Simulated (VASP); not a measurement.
# SrOs (Pm-3m) in VASP: notebook

SrOs is run at these levels: r2SCAN+U, r2SCAN; tasks: single point.

Program: VASP 6.6.1. These are calculated values, not measurements. Logs are shortened: lines on timing, memory, paths and dates and some standing lists are left out, and cuts for length are marked.

### Step 1. The cell of the first run

Symmetry: Pm-3m, No. 221, cubic system. Conventional cell: a = 3.585 Å, b = 3.585 Å, c = 3.585 Å, α = 90.00°, β = 90.00°, γ = 90.00°. Sr (site symmetry m-3m) has 8 Os at 3.10 Å and 6 Sr at 3.58 Å within 4.1 Å. Within 4.1 Å of Os (site symmetry m-3m) lie 8 Sr at 3.10 Å and 6 Os at 3.58 Å.

### Step 2. Single point, r2SCAN+U

Input file POSCAR:

```
SrOs
1.0
    3.5847859548      0.0000000000      0.0000000000
    0.0000000000      3.5847859548      0.0000000000
    0.0000000000      0.0000000000      3.5847859548
Sr Os
1 1
Direct
    0.0000000000      0.0000000000      0.0000000000
    0.5000000000      0.5000000000      0.5000000000
```

Input file INCAR.step1:

```
  PREC = Accurate
  ENCUT = 620
  ISMEAR = 0
  SIGMA = 0.05
  LREAL = False
  LASPH = True
  NELM = 200
  LMAXMIX = 4
  LDAU = True
  LDAUTYPE = 2
  LDAUL = -1 2
  LDAUU = 0 3
  LDAUJ = 0 0
  NBANDS = 20
  GGA = PE
  ALGO = Normal
  EDIFF = 1E-5
  LWAVE = True
  LCHARG = False
  GGA_COMPAT = False
```

Input file INCAR.step2:

```
  PREC = Accurate
  ENCUT = 620
  EDIFF = 1E-6
  ISMEAR = 0
  SIGMA = 0.05
  LREAL = False
  LASPH = True
  NELM = 200
  ALGO = Normal
  ISIF = 2
  LWAVE = False
  LCHARG = False
  LMAXMIX = 4
  LDAU = True
  LDAUTYPE = 2
  LDAUL = -1 2
  LDAUU = 0 3
  LDAUJ = 0 0
  LDAUPRINT = 1
  METAGGA = R2SCAN
  LMIXTAU = True
  NBANDS = 20
  ISTART = 1
  GGA_COMPAT = False
```

Input file KPOINTS:

```
Automatic mesh
0
Gamma
  10 10 10
```

Potentials or basis: VASP PAW PBE potentials, release 64 (Sr_sv, Os_sv_GW).

Command:

```
> cat potpaw_PBE.64/Sr_sv/POTCAR potpaw_PBE.64/Os_sv_GW/POTCAR > POTCAR
> cp INCAR.step1 INCAR
> mpirun -np 1 vasp_std > vasp.out
> cp INCAR.step2 INCAR
> mpirun -np 1 vasp_std > vasp.out
```

OUTCAR:

```text
PREC = Accurate
   ENCUT = 620
   EDIFF = 1E-6
   ISMEAR = 0
   LREAL = False
   LASPH = True
   NELM = 200
   ISIF = 2
   METAGGA = R2SCAN
   ISTART = 1

 ion  position               nearest neighbor table
   1  0.000  0.000  0.000-   2 3.10   2 3.10   2 3.10   2 3.10   2 3.10   2 3.10   2 3.10   2 3.10

   2  0.500  0.500  0.500-   1 3.10   1 3.10   1 3.10   1 3.10   1 3.10   1 3.10   1 3.10   1 3.10

  LATTYP: Found a simple cubic cell.
 ALAT       =     3.5847859548

  Lattice vectors:

 A1 = (   3.5847859548,   0.0000000000,   0.0000000000)
 A2 = (   0.0000000000,   3.5847859548,   0.0000000000)
 A3 = (   0.0000000000,   0.0000000000,   3.5847859548)

Analysis of symmetry for initial positions (statically):
=====================================================================
 Subroutine PRICEL returns:
 Original cell was already a primitive cell.

 Routine SETGRP: Setting up the symmetry group for a
 simple cubic supercell.

 Subroutine GETGRP returns: Found 48 space group operations
 (whereof 48 operations were pure point group operations)
 out of a pool of 48 trial point group operations.

The static configuration has the point symmetry O_h .

Analysis of symmetry for dynamics (positions and initial velocities):
=====================================================================
 Subroutine PRICEL returns:
 Original cell was already a primitive cell.

 Routine SETGRP: Setting up the symmetry group for a
 simple cubic supercell.

 Subroutine GETGRP returns: Found 48 space group operations
 (whereof 48 operations were pure point group operations)
 out of a pool of 48 trial point group operations.

The dynamic configuration has the point symmetry O_h .

 Subroutine INISYM returns: Found 48 space group operations
 (whereof 48 operations are pure point group operations),
 and found     1 'primitive' translations

----------------------------------------------------------------------------------------

                                     Primitive cell

  volume of cell :      46.0670

  direct lattice vectors                    reciprocal lattice vectors
     3.584785955  0.000000000  0.000000000     0.278956683  0.000000000  0.000000000
     0.000000000  3.584785955  0.000000000     0.000000000  0.278956683  0.000000000
     0.000000000  0.000000000  3.584785955     0.000000000  0.000000000  0.278956683

  length of vectors
     3.584785955  3.584785955  3.584785955     0.278956683  0.278956683  0.278956683

  position of ions in fractional coordinates (direct lattice)
     0.000000000  0.000000000  0.000000000
     0.500000000  0.500000000  0.500000000

  ion indices of the primitive-cell ions
   primitive index   ion index
                 1           1
                 2           2

----------------------------------------------------------------------------------------

 KPOINTS: Automatic mesh

Automatic generation of k-mesh.
 Grid dimensions read from file:
 generate k-points for:   10   10   10

 Generating k-lattice:

  Cartesian coordinates                     Fractional coordinates (reciprocal lattice)
     0.027895668  0.000000000  0.000000000     0.100000000  0.000000000  0.000000000
     0.000000000  0.027895668  0.000000000     0.000000000  0.100000000  0.000000000
     0.000000000  0.000000000  0.027895668     0.000000000  0.000000000  0.100000000

  Length of vectors
     0.027895668  0.027895668  0.027895668

  Shift w.r.t. Gamma in fractional coordinates (k-lattice)
     0.000000000  0.000000000  0.000000000

 Subroutine IBZKPT returns following result:
 ===========================================

 Found     56 irreducible k-points:

 Following reciprocal coordinates:
            Coordinates               Weight
  0.000000  0.000000  0.000000      1.000000
  0.100000  0.000000  0.000000      6.000000
  0.200000  0.000000  0.000000      6.000000
  0.300000  0.000000  0.000000      6.000000
  0.400000  0.000000  0.000000      6.000000
  0.500000  0.000000  0.000000      3.000000
[... 16 lines left out ...]
  0.200000  0.100000  0.100000     24.000000
  0.300000  0.100000  0.100000     24.000000
 [... further k-points ...]
   k-points           NKPTS =     56   k-points in BZ     NKDIM =     56   number of bands    NBANDS=     20
   number of dos      NEDOS =    301   number of ions     NIONS =      2
   total plane-waves  NPLWV =  27000
   dimension x,y,z NGX =    30 NGY =   30 NGZ =   30
   dimension x,y,z NGXF=    60 NGYF=   60 NGZF=   60
   ions per type =               1   1
   NGX,Y,Z   is equivalent  to a cutoff of  13.91, 13.91, 13.91 a.u.
   NGXF,Y,Z  is equivalent  to a cutoff of  27.83, 27.83, 27.83 a.u.
 SYSTEM =  unknown system
   PREC   = accura    normal or accurate (medium, high low for compatibility)
   ISTART =      1    job   : 0-new  1-cont  2-samecut
   ICHARG =      0    charge: 1-file 2-atom 10-const
   ISPIN  =      1    spin polarized calculation?
   LNONCOLLINEAR =      F non collinear calculations
   LSORBIT =      F    spin-orbit coupling
   LASPH  =      T    aspherical Exc in radial PAW
   ENCUT  =  620.0 eV  45.57 Ry    6.75 a.u.   7.28  7.28  7.28*2*pi/ulx,y,z
   NELM   =    200;   NELMIN=  2; NELMDL=  0     # of ELM steps
   EDIFF  = 0.1E-05   stopping-criterion for ELM
   LREAL  =      F    real-space projection
   EDIFFG = 0.1E-04   stopping-criterion for IOM
   NSW    =      0    number of steps for IOM
   IBRION =     -1    ionic relax: 0-MD 1-quasi-New 2-CG
   NFREE  =      0    steps in history (QN), initial steepest desc. (CG)
   ISIF   =      2    stress and relaxation
   ISYM   =      2    0-nonsym 1-usesym 2-fastsym
   POTIM  = 0.5000    time-step for ionic-motion
   TEBEG  =    0.0;   TEEND  =   0.0 temperature during run
   PSTRESS=    0.0 pullay stress
   NELECT =      26.0000    total number of electrons
   NUPDOWN=      -1.0000    fix difference up-down
   EMIN   =  10.00;   EMAX   =-10.00  energy-range for DOS
   EFERMI =   0.00;   METHOD = LEGACY
   ISMEAR =     0;   SIGMA  =   0.05  broadening in eV -4-tet -1-fermi 0-gaus
   EFERMI_NEDOS =   21; number of points for ismear=-14 and -15
   IALGO  =     38    algorithm
   IMIX   =      4    mixing-type and parameters
     AMIX     =   0.40;   BMIX     =  1.00
     AMIX_MAG =   1.60;   BMIX_MAG =  1.00
  volume/ion in A,a.u.               =      23.03       155.44
  Fermi-wavevector in a.u.,A,eV,Ry     =   1.352911  2.556632 24.903689  1.830369
  Thomas-Fermi vector in A             =   2.480211
   LORBIT       =      0    0 simple, 1 ext, 2 COOP (PROOUT), +10 PAW based schemes
 LDA+U is selected, type is set to LDAUTYPE =  2
   angular momentum for each species LDAUL =    -1    2
   U (eV)           for each species LDAUU =   0.0  3.0
   J (eV)           for each species LDAUJ =   0.0  0.0
   METAGGA = R2SCAN    functional components
   LHFCALC =     F    Hartree Fock is set to
   AEXX    =    0.0000 exact exchange contribution
   IVDW    =     0    specifies the selected vdW correction
   LEPSILON=     F    determine dielectric tensor
   LRPA    =     F    only Hartree local field effects (RPA)
 non-spin polarized calculation
 Gauss-broadening in eV      SIGMA  =   0.05
  energy-cutoff  :      620.00
  volume of cell :       46.07
 maximum number of plane-waves:      1640
 NGX is ok and might be reduce to    30

atom =   2  type =  2  l = 2

 onsite density matrix

spin component  1

  0.7214 -0.0000  0.0000  0.0000 -0.0000
 -0.0000  0.7214 -0.0000  0.0000 -0.0000
  0.0000 -0.0000  0.3027 -0.0000  0.0000
  0.0000  0.0000 -0.0000  0.7214  0.0000
 -0.0000 -0.0000  0.0000  0.0000  0.3027

spin component  2

  0.7214 -0.0000  0.0000  0.0000 -0.0000
 -0.0000  0.7214 -0.0000  0.0000 -0.0000
  0.0000 -0.0000  0.3027 -0.0000  0.0000
  0.0000  0.0000 -0.0000  0.7214  0.0000
 -0.0000 -0.0000  0.0000  0.0000  0.3027

 occupancies and eigenvectors

  o =  0.3027  v =  0.0000 -0.0000  0.1599  0.0000  0.9871  0.0000  0.0000  0.0000  0.0000  0.0000      0.0000  0.0000  0.0000  0.0000  0.0000  0.0000  0.0000  0.0000  0.0000  0.0000
  o =  0.3027  v =  0.0000  0.0000  0.0000  0.0000  0.0000  0.0000 -0.0000  0.1599  0.0000  0.9871      0.0000  0.0000  0.0000  0.0000  0.0000  0.0000  0.0000  0.0000  0.0000  0.0000
  o =  0.3027  v =  0.0000  0.0000 -0.9871 -0.0000  0.1599  0.0000  0.0000  0.0000  0.0000  0.0000      0.0000  0.0000  0.0000  0.0000  0.0000  0.0000  0.0000  0.0000  0.0000  0.0000
  o =  0.3027  v =  0.0000  0.0000  0.0000  0.0000  0.0000  0.0000  0.0000 -0.9871 -0.0000  0.1599      0.0000  0.0000  0.0000  0.0000  0.0000  0.0000  0.0000  0.0000  0.0000  0.0000
  o =  0.7214  v =  0.0000 -0.0741  0.0000 -0.9973 -0.0000  0.0000  0.0000  0.0000  0.0000  0.0000      0.0000  0.0000  0.0000  0.0000  0.0000  0.0000  0.0000  0.0000  0.0000  0.0000
  o =  0.7214  v =  0.0000  0.0000  0.0000  0.0000  0.0000  0.0000 -0.0741  0.0000 -0.9973 -0.0000      0.0000  0.0000  0.0000  0.0000  0.0000  0.0000  0.0000  0.0000  0.0000  0.0000
  o =  0.7214  v =  0.0000  0.0000  0.0000  0.0000  0.0000  0.0000 -0.9973 -0.0000  0.0741 -0.0000      0.0000  0.0000  0.0000  0.0000  0.0000  0.0000  0.0000  0.0000  0.0000  0.0000
  o =  0.7214  v =  1.0000  0.0000  0.0000  0.0000  0.0000  0.0000  0.0000  0.0000  0.0000  0.0000      0.0000  0.0000  0.0000  0.0000  0.0000  0.0000  0.0000  0.0000  0.0000  0.0000
  o =  0.7214  v =  0.0000  0.0000  0.0000  0.0000  0.0000  1.0000  0.0000  0.0000  0.0000  0.0000      0.0000  0.0000  0.0000  0.0000  0.0000  0.0000  0.0000  0.0000  0.0000  0.0000
  o =  0.7214  v =  0.0000 -0.9973 -0.0000  0.0741 -0.0000  0.0000  0.0000  0.0000  0.0000  0.0000      0.0000  0.0000  0.0000  0.0000  0.0000  0.0000  0.0000  0.0000  0.0000  0.0000

 number of electron      26.0000000 magnetization

 Free energy of the ion-electron system (eV)
  ---------------------------------------------------
  ext. energy  EPLUGINS =         0.00000000
  ---------------------------------------------------
  free energy    TOTEN  =       -63.04804768 eV

  energy without entropy =      -63.04613130  energy(sigma->0) =      -63.04708949

 E-fermi :   4.9313     XC(G=0): -11.6783

 val. band max:        4.8947237216   @ k =   0.5000   0.5000   0.4000
 cond. band min:       4.9516340687   @ k =   0.3000   0.3000   0.2000
 fundamental gap:      0.0569103472
 Fermi energy:         4.9313391796

 k-point     1 :       0.0000    0.0000    0.0000
  band No.  band energies     occupation
      1     -81.2115      2.00000
      2     -40.0357      2.00000
      3     -40.0357      2.00000
      4     -40.0356      2.00000
      5     -29.9834      2.00000
      6     -11.2556      2.00000
[... 541 lines left out ...]
     19      13.1429      0.00000
     20      14.4449      0.00000

 [... further k-points ...]

------------------------ aborting loop because EDIFF is reached ----------------------------------------

  FORCE on cell =-STRESS in cart. coord.  units (eV):
  Direction    XX          YY          ZZ          XY          YZ          ZX
  --------------------------------------------------------------------------------------
  -------------------------------------------------------------------------------------
  Total        0.4192869      0.4192869      0.4192869      0.0000000      0.0000000     -0.0000000
  in kB       14.5825057     14.5825057     14.5825057      0.0000000      0.0000000     -0.0000000
  external PRESSURE =      14.5825057 kB  Pullay stress =       0.0000000 kB

 VOLUME and BASIS-vectors are now :
 -----------------------------------------------------------------------------
  energy-cutoff  :      620.00
  volume of cell :       46.07
      direct lattice vectors                 reciprocal lattice vectors
     3.584785955  0.000000000  0.000000000     0.278956683  0.000000000  0.000000000
     0.000000000  3.584785955  0.000000000     0.000000000  0.278956683  0.000000000
     0.000000000  0.000000000  3.584785955     0.000000000  0.000000000  0.278956683

 POSITION                                       TOTAL-FORCE (eV/Angst)
 -----------------------------------------------------------------------------------
      0.00000      0.00000      0.00000         0.000000      0.000000      0.000000
      1.79239      1.79239      1.79239         0.000000      0.000000      0.000000
 -----------------------------------------------------------------------------------
    total drift:                                0.000000      0.000000      0.000000

  FREE ENERGIE OF THE ION-ELECTRON SYSTEM (eV)
  ---------------------------------------------------
  free  energy   TOTEN  =       -63.0480476755 eV

  energy  without entropy=      -63.0461312984  energy(sigma->0) =      -63.04708949
```

Run time: 1.8 min. Hardware: 1 thread of AMD EPYC 9R45 (Zen 5), shared host; peak memory 0.2 GiB.

What came out:

```yaml
Free_energy: -63.0480 eV
Pressure: 1.5 GPa
Band_gap_on_the_k_mesh: zero (bands 13 and 14 overlap by 2.92 eV)
```

Eigenvalues of the final occupation matrices:
| site | spin | trace | eigenvalues |
| --- | --- | --- | --- |
| site 2 d | 1 | 2.77 | 0.30 0.30 0.72 0.72 0.72 |
| site 2 d | 2 | 2.77 | 0.30 0.30 0.72 0.72 0.72 |

Caveat: the PAW data sets were made with another functional, which shifts forces and pressure a little; spin-orbit coupling is left out, which moves the levels of the heavy elements; U without spin polarisation on a metal has little footing; the U is typed as a test and isn't derived for this compound.

(Part 1 of 2 ends here.)

The gap in the log of VASP goes by the Fermi energy; the results here count the filled bands.